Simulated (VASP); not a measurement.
# BeTe (P6_3/mmc) in VASP: single point with PBE

Aim: the single point of BeTe with PBE.

Everything below comes from runs of VASP 6.6.1. Logs are shortened: lines on timing, memory, paths and dates and some standing lists are left out, and cuts for length are marked.

### Step 1. The cell of the first run

It takes space group P6_3/mmc (No. 194, hexagonal). The conventional cell has a = 4.031 Å, b = 4.031 Å, c = 8.144 Å, α = 90.00°, β = 90.00°, γ = 120.00°. Within 3.1 Å of Be (site symmetry -6m2) lie 3 Te at 2.33 Å. Within 3.1 Å of Te (site symmetry -6m2) lie 3 Be at 2.33 Å.

### Step 2. Single point, PBE, non-collinear spin, zero start, spin-orbit coupling

The input, INCAR:

```
SYSTEM = BeTe
PREC = Accurate
ENCUT = 520
EDIFF = 1E-7
ISMEAR = 0
SIGMA = 0.01
LREAL = .FALSE.
LASPH = .TRUE.
NELM = 150
ALGO = Normal
ISIF = 2
LWAVE = .FALSE.
LCHARG = .FALSE.
MAGMOM = 0 0 0 0 0 0 0 0 0 0 0 0
LORBIT = 11
LSORBIT = .TRUE.
GGA_COMPAT = .FALSE.
LORBMOM = .TRUE.
GGA = PE
NBANDS = 30
```

The input, KPOINTS:

```
regular mesh
0
G
  12 12 4
  0 0 0
```

The input, POSCAR:

```
BeTe
1.0
    4.0308527429      0.0000000000      0.0000000000
   -2.0154263714      3.4908208742      0.0000000000
    0.0000000000      0.0000000000      8.1440445297
Be Te
2 2
Direct
    0.3333333333      0.6666666667      0.2500000000
    0.6666666667      0.3333333333      0.7500000000
    0.6666666667      0.3333333333      0.2500000000
    0.3333333333      0.6666666667      0.7500000000
```

Potentials or basis: VASP PAW PBE potentials, release 64 (Be, Te).

The run is started by

```bash
cat potpaw_PBE.64/Be/POTCAR potpaw_PBE.64/Te/POTCAR > POTCAR
mpirun -np 1 vasp_ncl > vasp.out
```

OUTCAR:

```text
SYSTEM = BeTe
   PREC = Accurate
   ENCUT = 520
   EDIFF = 1E-7
   ISMEAR = 0
   LREAL = .FALSE.
   LASPH = .TRUE.
   NELM = 150
   ISIF = 2
   LORBIT = 11
   LSORBIT = .TRUE.
   GGA = PE

 ion  position               nearest neighbor table
   1  0.333  0.667  0.250-   3 2.33   3 2.33   3 2.33
   2  0.667  0.333  0.750-   4 2.33   4 2.33   4 2.33
   3  0.667  0.333  0.250-   1 2.33   1 2.33   1 2.33
   4  0.333  0.667  0.750-   2 2.33   2 2.33   2 2.33

  LATTYP: Found a hexagonal cell.
 ALAT       =     4.0308527429
 C/A-ratio  =     2.0204272022

  Lattice vectors:

 A1 = (   4.0308527429,   0.0000000000,   0.0000000000)
 A2 = (  -2.0154263714,   3.4908208742,   0.0000000000)
 A3 = (   0.0000000000,   0.0000000000,   8.1440445297)

Analysis of symmetry for initial positions (statically):
=====================================================================
 Subroutine PRICEL returns:
 Original cell was already a primitive cell.

 Routine SETGRP: Setting up the symmetry group for a
 hexagonal supercell.

 Subroutine GETGRP returns: Found 24 space group operations
 (whereof 12 operations were pure point group operations)
 out of a pool of 24 trial point group operations.

The static configuration has the point symmetry D_3d.
 The point group associated with its full space group is D_6h.

Analysis of symmetry for dynamics (positions and initial velocities):
=====================================================================
 Subroutine PRICEL returns:
 Original cell was already a primitive cell.

 Routine SETGRP: Setting up the symmetry group for a
 hexagonal supercell.

 Subroutine GETGRP returns: Found 24 space group operations
 (whereof 12 operations were pure point group operations)
 out of a pool of 24 trial point group operations.

The dynamic configuration has the point symmetry D_3d.
 The point group associated with its full space group is D_6h.

Analysis of structural, dynamic, and magnetic symmetry:
=====================================================================
 Subroutine PRICEL returns:
 Original cell was already a primitive cell.

 Routine SETGRP: Setting up the symmetry group for a
 hexagonal supercell.

 Subroutine GETGRP returns: Found 24 space group operations
 (whereof 12 operations were pure point group operations)
 out of a pool of 24 trial point group operations.

The overall configuration has the point symmetry D_3d.
 The point group associated with its full space group is D_6h.

 Subroutine INISYM returns: Found 24 space group operations
 (whereof 12 operations are pure point group operations),
 and found     1 'primitive' translations

----------------------------------------------------------------------------------------

                                     Primitive cell

  volume of cell :     114.5947

  direct lattice vectors                    reciprocal lattice vectors
     4.030852743  0.000000000  0.000000000     0.248086463  0.143232786  0.000000000
    -2.015426371  3.490820874  0.000000000     0.000000000  0.286465572  0.000000000
     0.000000000  0.000000000  8.144044530     0.000000000  0.000000000  0.122789113

  length of vectors
     4.030852743  4.030852743  8.144044530     0.286465572  0.286465572  0.122789113

  position of ions in fractional coordinates (direct lattice)
     0.333333333  0.666666667  0.250000000
     0.666666667  0.333333333  0.750000000
     0.666666667  0.333333333  0.250000000
     0.333333333  0.666666667  0.750000000

  ion indices of the primitive-cell ions
   primitive index   ion index
                 1           1
                 2           2
                 3           3
                 4           4

----------------------------------------------------------------------------------------

 KPOINTS: regular mesh
[... 115 lines left out ...]
  ---------------------------------------------------
  ext. energy  EPLUGINS =         0.00000000
  ---------------------------------------------------
  free energy    TOTEN  =       -14.45787451 eV

  energy without entropy =      -14.45787451  energy(sigma->0) =      -14.45787451

 E-fermi :   2.4277     XC(G=0):  -7.9048

 val. band max:        2.3829420708   @ k =   0.2500   0.1667   0.0000
 cond. band min:       4.9585356441   @ k =   0.5000  -0.0000   0.2500
 fundamental gap:      2.5755935733
 Fermi energy:         2.4276626639

 k-point     1 :       0.0000    0.0000    0.0000
  band No.  band energies     occupation
      1      -8.7773      1.00000
      2      -8.7773      1.00000
      3      -8.4846      1.00000
      4      -8.4846      1.00000
      5      -0.7005      1.00000
      6      -0.7005      1.00000
[... 733 lines left out ...]
     27      10.2067      0.00000
     28      10.2067      0.00000

 [... further k-points ...]

 [bands above 28 left out]

------------------------ aborting loop because EDIFF is reached ----------------------------------------

  FORCE on cell =-STRESS in cart. coord.  units (eV):
  Direction    XX          YY          ZZ          XY          YZ          ZX
  --------------------------------------------------------------------------------------
  -------------------------------------------------------------------------------------
  Total        0.4100710      0.4100710      0.1788882      0.0000000      0.0000000      0.0000000
  in kB        5.7333040      5.7333040      2.5010805      0.0000000      0.0000000      0.0000000
  external PRESSURE =       4.6558962 kB  Pullay stress =       0.0000000 kB

 VOLUME and BASIS-vectors are now :
 -----------------------------------------------------------------------------
  energy-cutoff  :      520.00
  volume of cell :      114.59
      direct lattice vectors                 reciprocal lattice vectors
     4.030852743  0.000000000  0.000000000     0.248086463  0.143232786  0.000000000
    -2.015426371  3.490820874  0.000000000     0.000000000  0.286465572  0.000000000
     0.000000000  0.000000000  8.144044530     0.000000000  0.000000000  0.122789113

 POSITION                                       TOTAL-FORCE (eV/Angst)
 -----------------------------------------------------------------------------------
     -0.00000      2.32721      2.03601        -0.000000     -0.000000      0.000000
      2.01543      1.16361      6.10803         0.000000     -0.000000      0.000000
      2.01543      1.16361      2.03601         0.000000      0.000000      0.000000
     -0.00000      2.32721      6.10803        -0.000000     -0.000000      0.000000
 -----------------------------------------------------------------------------------
    total drift:                                0.000000     -0.000000      0.000000

  FREE ENERGIE OF THE ION-ELECTRON SYSTEM (eV)
  ---------------------------------------------------
  free  energy   TOTEN  =       -14.4578745103 eV

  energy  without entropy=      -14.4578745103  energy(sigma->0) =      -14.45787451

 orbital moment (x)

 # of ion     p       d       tot
 ----------------------------------------
  1        -0.000   0.000  -0.000
  2        -0.000   0.000  -0.000
  3         0.000   0.000   0.000
  4        -0.000  -0.000  -0.000
 ----------------------------------------
           -0.000  -0.000  -0.000

 orbital moment (y)

 # of ion     p       d       tot
 ----------------------------------------
  1         0.000   0.000   0.000
  2        -0.000   0.000  -0.000
  3         0.000   0.000   0.000
  4         0.000  -0.000   0.000
 ----------------------------------------
            0.000  -0.000   0.000

 orbital moment (z)

 # of ion     p       d       tot
 ----------------------------------------
  1         0.000   0.000   0.000
  2         0.000   0.000   0.000
  3         0.000   0.000   0.000
  4         0.000   0.000   0.000
 ----------------------------------------
            0.000   0.000   0.000

 Spin-Orbit-Coupling matrix elements

 Ion:    1  E_soc:     -0.0000177
 l=   1
     0.0000000    -0.0000036    -0.0000016
    -0.0000036     0.0000000    -0.0000036
    -0.0000016    -0.0000036     0.0000000
 l=   2
     0.0000000     0.0000000     0.0000000     0.0000000     0.0000000
     0.0000000     0.0000000     0.0000000     0.0000000     0.0000000
     0.0000000     0.0000000     0.0000000     0.0000000     0.0000000
     0.0000000     0.0000000     0.0000000     0.0000000     0.0000000
     0.0000000     0.0000000     0.0000000     0.0000000     0.0000000
 l=   3
     0.0000000     0.0000000     0.0000000     0.0000000     0.0000000     0.0000000     0.0000000
     0.0000000     0.0000000     0.0000000     0.0000000     0.0000000     0.0000000     0.0000000
     0.0000000     0.0000000     0.0000000     0.0000000     0.0000000     0.0000000     0.0000000
     0.0000000     0.0000000     0.0000000     0.0000000     0.0000000     0.0000000     0.0000000
[... 49 lines left out ...]
 l=   2
     0.0000000    -0.0000231     0.0000000    -0.0000231    -0.0001686
    -0.0000231     0.0000000    -0.0000215    -0.0000030    -0.0000231
     0.0000000    -0.0000215     0.0000000    -0.0000215     0.0000000
    -0.0000231    -0.0000030    -0.0000215     0.0000000    -0.0000231
    -0.0001686    -0.0000231     0.0000000    -0.0000231     0.0000000
 l=   3
     0.0000000     0.0000000     0.0000000     0.0000000     0.0000000     0.0000000     0.0000000
     0.0000000     0.0000000     0.0000000     0.0000000     0.0000000     0.0000000     0.0000000
     0.0000000     0.0000000     0.0000000     0.0000000     0.0000000     0.0000000     0.0000000
     0.0000000     0.0000000     0.0000000     0.0000000     0.0000000     0.0000000     0.0000000
     0.0000000     0.0000000     0.0000000     0.0000000     0.0000000     0.0000000     0.0000000
     0.0000000     0.0000000     0.0000000     0.0000000     0.0000000     0.0000000     0.0000000
     0.0000000     0.0000000     0.0000000     0.0000000     0.0000000     0.0000000     0.0000000

 total charge

# of ion       s       p       d       tot
------------------------------------------
    1        0.396   0.547   0.000   0.943
    2        0.396   0.547   0.000   0.943
    3        1.322   2.173   0.024   3.519
    4        1.322   2.173   0.024   3.519
--------------------------------------------------
tot          3.436   5.439   0.048   8.923

 magnetization (x)

# of ion       s       p       d       tot
------------------------------------------
    1        0.000   0.000   0.000   0.000
    2        0.000   0.000   0.000   0.000
    3       -0.000   0.000   0.000  -0.000
    4       -0.000  -0.000   0.000  -0.000
--------------------------------------------------
tot          0.000   0.000   0.000   0.000

 magnetization (y)

# of ion       s       p       d       tot
------------------------------------------
    1        0.000  -0.000   0.000   0.000
    2       -0.000   0.000   0.000  -0.000
    3        0.000   0.000   0.000   0.000
    4        0.000   0.000   0.000   0.000
--------------------------------------------------
tot          0.000   0.000   0.000   0.000

 magnetization (z)

# of ion       s       p       d       tot
------------------------------------------
    1        0.000   0.000   0.000   0.000
    2        0.000   0.000   0.000   0.000
    3        0.000   0.000   0.000   0.000
    4        0.000   0.000   0.000   0.000
--------------------------------------------------
tot          0.000   0.000   0.000   0.000
```

Run time: 4.1 min. Hardware: 1 thread of AMD EPYC 9R45 (Zen 5), shared host; peak memory 0.59 GiB.

What came out:

```
Free energy                                           : -14.4579 eV
Pressure                                              : 0.5 GPa
Net moment                                            : 0.00 μB per cell
Valence electrons inside the program's atomic spheres : Be 0.94; Te 3.52
```

Stress tensor (GPa, compression positive):
```
0.57 0.00 0.00
0.00 0.57 0.00
0.00 0.00 0.25
```

Moments on the atoms (μB; x, y, z):
```
Be  0.00 0.00 0.00
Be  0.00 0.00 0.00
Te  0.00 0.00 0.00
Te  0.00 0.00 0.00
```
